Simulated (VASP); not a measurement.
# Mg: single point with PBEsol

Crystal: Mg.

```
CELL_PARAMETERS angstrom
-1.56377 1.56377 1.56377
1.56377 -1.56377 1.56377
1.56377 1.56377 -1.56377
ATOMIC_POSITIONS crystal
Mg 0.00000 0.00000 0.00000
```

This isn't the form of Mg at room conditions, which is hcp.

```
Program             : VASP 6.6.1
Task                : single point
Functional          : PBEsol
Potentials or basis : VASP PAW PBE potentials, release 64 (Mg)
Cutoff              : 600 eV
k mesh              : 20 × 20 × 20
Occupations         : gaussian, width 0.1 eV
Spin                : no spin polarisation
```

| Property | Result |
| --- | --- |
| Pressure | 30.3 GPa |
| Band gap on the k mesh | zero (bands 1 and 2 overlap by 4.90 eV) |

Levels at points of the mesh, in eV from the Fermi level:
| k point | band 1 | band 2 | band 3 | band 4 | band 5 |
| --- | --- | --- | --- | --- | --- |
| (0.00, 0.00, 0.00) | -8.96 | 15.91 | 15.91 | 15.91 | 18.43 |
| (0.50, 0.00, 0.00) | -2.16 | -0.96 | 10.09 | 12.99 | 13.11 |
| (0.50, 0.50, 0.50) | 3.94 | 3.94 | 5.26 | 5.26 | 5.26 |

Wall time 17 s on 1 thread of Intel(R) Xeon(R) Processor (Emerald Rapids), with other jobs on the host, peak memory 0.17 GiB.

Caveat: the cell stands under pressure; the PAW data sets were made with another functional, which shifts forces and pressure a little.
